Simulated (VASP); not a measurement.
# Mg2TiCr3S8 (R-3m) in VASP: electric field gradients with PBE

Aim: the electric field gradients of Mg2TiCr3S8 with PBE.

All numbers are computed with VASP 6.6.1; they aren't measurements. Logs are shortened: lines on timing, memory, paths and dates and some standing lists are left out, and cuts for length are marked.

**1. The cell of the first run**

It takes space group R-3m (No. 166, trigonal). The conventional cell has a = 7.285 Å, b = 7.285 Å, c = 17.652 Å, α = 90.00°, β = 90.00°, γ = 120.00°. Mg (site symmetry 3m) has 4 S at 2.44 to 2.45 Å within 3.2 Å. Ti (site symmetry -3m) has 6 S at 2.48 Å within 3.3 Å. Within 3.2 Å of Cr (site symmetry 2/m) lie 6 S at 2.43 to 2.44 Å. Within 3.3 Å of S (site symmetry 3m) lie 3 Cr at 2.44 Å and 1 Mg at 2.45 Å and 3 S at 3.23 Å. S (site symmetry m) has 2 Cr at 2.43 Å and 1 Mg at 2.44 Å and 1 Ti at 2.48 Å and 3 S at 3.23 to 3.31 Å within 3.4 Å.

**2. Electric field gradients, PBE, collinear spin, ferromagnetic start**

INCAR reads:

```
  PREC = Accurate
  ENCUT = 520
  EDIFF = 1E-8
  ISMEAR = -1
  SIGMA = 0.02
  LREAL = False
  LASPH = True
  NELM = 150
  ALGO = Normal
  ISIF = 2
  LWAVE = False
  LCHARG = False
  ISPIN = 2
  MAGMOM = 0 0 1 3 3 3 0 0 0 0 0 0 0 0
  LORBIT = 11
  LMAXMIX = 4
  GGA = PE
  LEFG = True
  NBANDS = 67
  KPAR = 4
```

KPOINTS reads:

```
Automatic mesh
0
Gamma
  5 5 5
```

POSCAR reads:

```
Mg2TiCr3S8
1.0
    3.6424483509      2.1029685359      5.8839583811
   -3.6424483509      2.1029685359      5.8839583811
    0.0000000000     -4.2059370718      5.8839583811
Mg Ti Cr S
2 1 3 8
Direct
    0.8753267400      0.8753267400      0.8753267400
    0.1246732600      0.1246732600      0.1246732600
    0.5000000000      0.5000000000      0.5000000000
    0.5000000000      0.5000000000      0.0000000000
    0.0000000000      0.5000000000      0.5000000000
    0.5000000000      0.0000000000      0.5000000000
    0.7365671700      0.7365671700      0.7365671700
    0.2591344600      0.2591344600      0.7139270700
    0.2591344600      0.7139270700      0.2591344600
    0.7139270700      0.2591344600      0.2591344600
    0.7408655400      0.2860729300      0.7408655400
    0.2860729300      0.7408655400      0.7408655400
    0.2634328300      0.2634328300      0.2634328300
    0.7408655400      0.7408655400      0.2860729300
```

Potentials or basis: VASP PAW PBE potentials, release 64 (Mg, Ti_sv, Cr_pv, S).

The run is started by

```console
cat potpaw_PBE.64/Mg/POTCAR potpaw_PBE.64/Ti_sv/POTCAR potpaw_PBE.64/Cr_pv/POTCAR potpaw_PBE.64/S/POTCAR > POTCAR
mpirun -np 4 vasp_std > vasp.out
```

OUTCAR:

```text
PREC = Accurate
   ENCUT = 520
   EDIFF = 1E-8
   ISMEAR = -1
   LREAL = False
   LASPH = True
   NELM = 150
   ISIF = 2
   ISPIN = 2
   LORBIT = 11
   GGA = PE

 ion  position               nearest neighbor table
   1  0.875  0.875  0.875-  14 2.44  12 2.44  11 2.44   7 2.45
   2  0.125  0.125  0.125-   8 2.44   9 2.44  10 2.44  13 2.45
   3  0.500  0.500  0.500-   8 2.48  14 2.48  10 2.48  11 2.48  12 2.48   9 2.48
   4  0.500  0.500  0.000-   9 2.43  10 2.43  11 2.43  12 2.43   7 2.44  13 2.44
   5  0.000  0.500  0.500-   9 2.43  11 2.43   8 2.43  14 2.43  13 2.44   7 2.44
   6  0.500  0.000  0.500-  10 2.43  12 2.43   8 2.43  14 2.43  13 2.44   7 2.44
   7  0.737  0.737  0.737-   4 2.44   5 2.44   6 2.44   1 2.45
   8  0.259  0.259  0.714-   5 2.43   6 2.43   2 2.44   3 2.48
   9  0.259  0.714  0.259-   5 2.43   4 2.43   2 2.44   3 2.48
  10  0.714  0.259  0.259-   6 2.43   4 2.43   2 2.44   3 2.48
  11  0.741  0.286  0.741-   5 2.43   4 2.43   1 2.44   3 2.48
  12  0.286  0.741  0.741-   6 2.43   4 2.43   1 2.44   3 2.48
  13  0.263  0.263  0.263-   4 2.44   5 2.44   6 2.44   2 2.45
  14  0.741  0.741  0.286-   5 2.43   6 2.43   1 2.44   3 2.48

  LATTYP: Found a trigonal (rhomboedric) cell.
 ALAT       =     7.2326255871
 COS(alpha) =     0.4927467558

  Lattice vectors:

 A1 = (   3.6424483509,   2.1029685359,   5.8839583811)
 A2 = (  -3.6424483509,   2.1029685359,   5.8839583811)
 A3 = (   0.0000000000,  -4.2059370718,   5.8839583811)

Analysis of symmetry for initial positions (statically):
=====================================================================
 Subroutine PRICEL returns:
 Original cell was already a primitive cell.

 Routine SETGRP: Setting up the symmetry group for a
 trigonal (rhombohedral) supercell.

 Subroutine GETGRP returns: Found 12 space group operations
 (whereof 12 operations were pure point group operations)
 out of a pool of 12 trial point group operations.

The static configuration has the point symmetry D_3d.

Analysis of symmetry for dynamics (positions and initial velocities):
=====================================================================
 Subroutine PRICEL returns:
 Original cell was already a primitive cell.

 Routine SETGRP: Setting up the symmetry group for a
 trigonal (rhombohedral) supercell.

 Subroutine GETGRP returns: Found 12 space group operations
 (whereof 12 operations were pure point group operations)
 out of a pool of 12 trial point group operations.

The dynamic configuration has the point symmetry D_3d.

Analysis of structural, dynamic, and magnetic symmetry:
=====================================================================
 Subroutine PRICEL returns:
 Original cell was already a primitive cell.

 Routine SETGRP: Setting up the symmetry group for a
 trigonal (rhombohedral) supercell.

 Subroutine GETGRP returns: Found 12 space group operations
 (whereof 12 operations were pure point group operations)
 out of a pool of 12 trial point group operations.

The overall configuration has the point symmetry D_3d.

 Subroutine INISYM returns: Found 12 space group operations
 (whereof 12 operations are pure point group operations),
 and found     1 'primitive' translations

----------------------------------------------------------------------------------------

                                     Primitive cell

  volume of cell :     270.4251

  direct lattice vectors                    reciprocal lattice vectors
     3.642448351  2.102968536  5.883958381     0.137270306  0.079253048  0.056651205
    -3.642448351  2.102968536  5.883958381    -0.137270306  0.079253048  0.056651205
     0.000000000 -4.205937072  5.883958381     0.000000000 -0.158506096  0.056651205

  length of vectors
     7.232625587  7.232625587  7.232625587     0.168325701  0.168325701  0.168325701

[... 2636 lines left out ...]
  -------------------------------------------------------------------------------------
  Total       -1.0974829     -1.0974829     -2.1548131      0.0000000      0.0000000     -0.0000000
  in kB       -6.5022150     -6.5022150    -12.7665388      0.0000000      0.0000000     -0.0000000
  external PRESSURE =      -8.5903229 kB  Pullay stress =       0.0000000 kB

 VOLUME and BASIS-vectors are now :
 -----------------------------------------------------------------------------
  energy-cutoff  :      520.00
  volume of cell :      270.43
      direct lattice vectors                 reciprocal lattice vectors
     3.642448351  2.102968536  5.883958381     0.137270306  0.079253048  0.056651205
    -3.642448351  2.102968536  5.883958381    -0.137270306  0.079253048  0.056651205
     0.000000000 -4.205937072  5.883958381     0.000000000 -0.158506096  0.056651205

 POSITION                                       TOTAL-FORCE (eV/Angst)
 -----------------------------------------------------------------------------------
      0.00000      0.00000     15.45116         0.000000      0.000000     -0.001428
      0.00000      0.00000      2.20072         0.000000      0.000000      0.001428
      0.00000      0.00000      8.82594         0.000000     -0.000000     -0.000000
      0.00000      2.10297      5.88396         0.000000      0.000000     -0.000000
     -1.82122     -1.05148      5.88396         0.000000     -0.000000     -0.000000
      1.82122     -1.05148      5.88396         0.000000      0.000000     -0.000000
      0.00000      0.00000     13.00179         0.000000      0.000000     -0.012608
      0.00000     -1.91283      7.25019         0.000000      0.014903      0.000968
     -1.65656      0.95641      7.25019         0.012907     -0.007452      0.000968
      1.65656      0.95641      7.25019        -0.012907     -0.007452      0.000968
      1.65656     -0.95641     10.40169        -0.012907      0.007452     -0.000968
     -1.65656     -0.95641     10.40169         0.012907      0.007452     -0.000968
      0.00000      0.00000      4.65008         0.000000      0.000000      0.012608
      0.00000      1.91283     10.40169         0.000000     -0.014903     -0.000968
 -----------------------------------------------------------------------------------
    total drift:                               -0.000000     -0.000000      0.000000

  FREE ENERGIE OF THE ION-ELECTRON SYSTEM (eV)
  ---------------------------------------------------
  free  energy   TOTEN  =       -86.5662300849 eV

  energy  without entropy=      -86.5557814152  energy(sigma->0) =      -86.56100575

 Electric field gradients (V/A^2)
---------------------------------------------------------------------
 ion       V_xx      V_yy      V_zz      V_xy      V_xz      V_yz
---------------------------------------------------------------------
   1       0.549     0.549    -1.099    -0.000    -0.000     0.000
   2       0.549     0.549    -1.099    -0.000     0.000     0.000
   3       3.963     3.963    -7.927    -0.000     0.000     0.000
   4      -1.313    -7.263     8.576    -0.000     0.000    -2.400
   5      -5.776    -2.801     8.576    -2.577     2.078     1.200
   6      -5.776    -2.801     8.576     2.577    -2.078     1.200
   7       2.825     2.825    -5.650     0.000     0.000    -0.000
   8      19.225   -16.214    -3.011    -0.000     0.000   -19.003
   9      -7.354    10.365    -3.011    15.346   -16.457     9.502
  10      -7.354    10.365    -3.011   -15.346    16.457     9.502
  11      -7.354    10.365    -3.011    15.346   -16.457     9.502
  12      -7.354    10.365    -3.011   -15.346    16.457     9.502
  13       2.825     2.825    -5.650     0.000     0.000    -0.000
  14      19.225   -16.214    -3.011    -0.000    -0.000   -19.003
---------------------------------------------------------------------

 Electric field gradients after diagonalization (V/A^2)
 (convention: |V_zz| > |V_xx| > |V_yy|)
----------------------------------------------------------------------
 ion       V_xx      V_yy      V_zz     asymmetry (V_yy - V_xx)/ V_zz
----------------------------------------------------------------------
   1       0.549     0.549    -1.099       0.000
   2       0.549     0.549    -1.099       0.000
   3       3.963     3.963    -7.927       0.000
   4      -7.619    -1.313     8.932       0.706
   5      -7.619    -1.313     8.932       0.706
   6      -7.619    -1.313     8.932       0.706
   7       2.825     2.825    -5.650       0.000
   8      19.225    10.504   -29.730       0.293
   9      19.225    10.504   -29.730       0.293
  10      19.225    10.504   -29.730       0.293
  11      19.225    10.504   -29.730       0.293
  12      19.225    10.504   -29.730       0.293
  13       2.825     2.825    -5.650       0.000
  14      19.225    10.504   -29.730       0.293
----------------------------------------------------------------------

           NMR quadrupolar parameters

 Cq : quadrupolar parameter    Cq=e*Q*V_zz/h
 eta: asymmetry parameters     (V_yy - V_xx)/ V_zz
 Q  : nuclear electric quadrupole moment in mb (millibarn)
----------------------------------------------------------------------
 ion       Cq(MHz)       eta       Q (mb)
----------------------------------------------------------------------
   1      -0.003       0.000       1.000
   2      -0.003       0.000       1.000
   3      -0.019       0.000       1.000
   4       0.022       0.706       1.000
   5       0.022       0.706       1.000
   6       0.022       0.706       1.000
   7      -0.014       0.000       1.000
   8      -0.072       0.293       1.000
   9      -0.072       0.293       1.000
  10      -0.072       0.293       1.000
  11      -0.072       0.293       1.000
  12      -0.072       0.293       1.000
  13      -0.014       0.000       1.000
  14      -0.072       0.293       1.000
----------------------------------------------------------------------

 total charge

# of ion       s       p       d       tot
------------------------------------------
    1        0.169   0.143   0.037   0.350
    2        0.169   0.143   0.037   0.350
    3        2.177   6.154   1.779  10.110
    4        0.269   6.258   4.048  10.575
    5        0.269   6.258   4.048  10.575
    6        0.269   6.258   4.048  10.575
    7        1.323   2.434   0.000   3.756
    8        1.323   2.444   0.000   3.768
    9        1.323   2.444   0.000   3.768
   10        1.323   2.444   0.000   3.768
   11        1.323   2.444   0.000   3.768
   12        1.323   2.444   0.000   3.768
   13        1.323   2.434   0.000   3.756
   14        1.323   2.444   0.000   3.768
--------------------------------------------------
tot         13.907  44.749  13.996  72.652

 magnetization (x)

# of ion       s       p       d       tot
------------------------------------------
    1        0.004   0.004   0.001   0.009
    2        0.004   0.004   0.001   0.009
    3        0.007   0.004  -0.132  -0.120
    4        0.036   0.035   2.811   2.882
    5        0.036   0.035   2.811   2.882
    6        0.036   0.035   2.811   2.882
    7       -0.005  -0.064   0.000  -0.069
    8       -0.003  -0.038   0.000  -0.041
    9       -0.003  -0.038   0.000  -0.041
   10       -0.003  -0.038   0.000  -0.041
   11       -0.003  -0.038   0.000  -0.041
   12       -0.003  -0.038   0.000  -0.041
   13       -0.005  -0.064   0.000  -0.069
   14       -0.003  -0.038   0.000  -0.041
--------------------------------------------------
tot          0.095  -0.237   8.303   8.161
```

Wall time 4.1 min (4 MPI ranks of AMD EPYC 9R45 (Zen 5), shared host); peak memory 0.86 GiB.

What came out:

* Free energy: -86.5662 eV
* Pressure: -0.9 GPa
* Largest force: 0.015 eV/Å
* Net moment: 8.73 μB per cell
* Site moments: Mg +0.01; Ti -0.12; Cr +2.88; S -0.07, -0.04 (each value once) μB
* Largest electric field gradient by atom: Mg -1.1; Ti -7.9; Cr +8.9; S -5.7, -29.7 (each value once) V/Å²
* Valence electrons inside the program's atomic spheres: Mg 0.35; Ti 10.11; Cr 10.57; S 3.76, 3.77 (each value once)

Forces on the atoms (eV/Å):
```
Mg   0.000  0.000 -0.001
Mg   0.000  0.000  0.001
Ti   0.000  0.000  0.000
Cr   0.000  0.000  0.000
Cr   0.000  0.000  0.000
Cr   0.000  0.000  0.000
S    0.000  0.000 -0.013
S    0.000  0.015  0.001
S    0.013 -0.007  0.001
S   -0.013 -0.007  0.001
S   -0.013  0.007 -0.001
S    0.013  0.007 -0.001
S    0.000  0.000  0.013
S    0.000 -0.015 -0.001
```

Stress tensor (GPa, compression positive):
```
-0.65  0.00  0.00
 0.00 -0.65  0.00
 0.00  0.00 -1.28
```

Levels at points of the mesh, in eV from the Fermi level:
Spin up:
```
           k point  band 50  band 51  band 52  band 53  band 54  band 55  band 56  band 57  band 58  band 59
(0.00, 0.00, 0.00)    -1.62    -1.54    -1.54    -1.54    -1.41    -0.10     0.28     0.28     1.30     1.30
```
Spin down:
```csv
k point,band 43,band 44,band 45,band 46,band 47,band 48
"(0.00, 0.00, 0.00)",-1.57,-1.57,-1.45,-0.36,-0.36,-0.26
```

Electric field gradients, principal values (V/Å²):
| atom | least | middle | greatest (by size) |
| --- | --- | --- | --- |
| 1 Mg | 0.549 | 0.549 | -1.099 |
| 2 Mg | 0.549 | 0.549 | -1.099 |
| 3 Ti | 3.963 | 3.963 | -7.927 |
| 4 Cr | -1.313 | -7.619 | 8.932 |
| 5 Cr | -1.313 | -7.619 | 8.932 |
| 6 Cr | -1.313 | -7.619 | 8.932 |
| 7 S | 2.825 | 2.825 | -5.650 |
| 8 S | 10.504 | 19.225 | -29.730 |
| 9 S | 10.504 | 19.225 | -29.730 |
| 10 S | 10.504 | 19.225 | -29.730 |
| 11 S | 10.504 | 19.225 | -29.730 |
| 12 S | 10.504 | 19.225 | -29.730 |
| 13 S | 2.825 | 2.825 | -5.650 |
| 14 S | 10.504 | 19.225 | -29.730 |

Caveat: without QUAD_EFG the Cq values of the log hold for a quadrupole moment of 1 mb, not for the nuclei; the run started ferromagnetic, and an antiferromagnetic order may lie lower in energy.
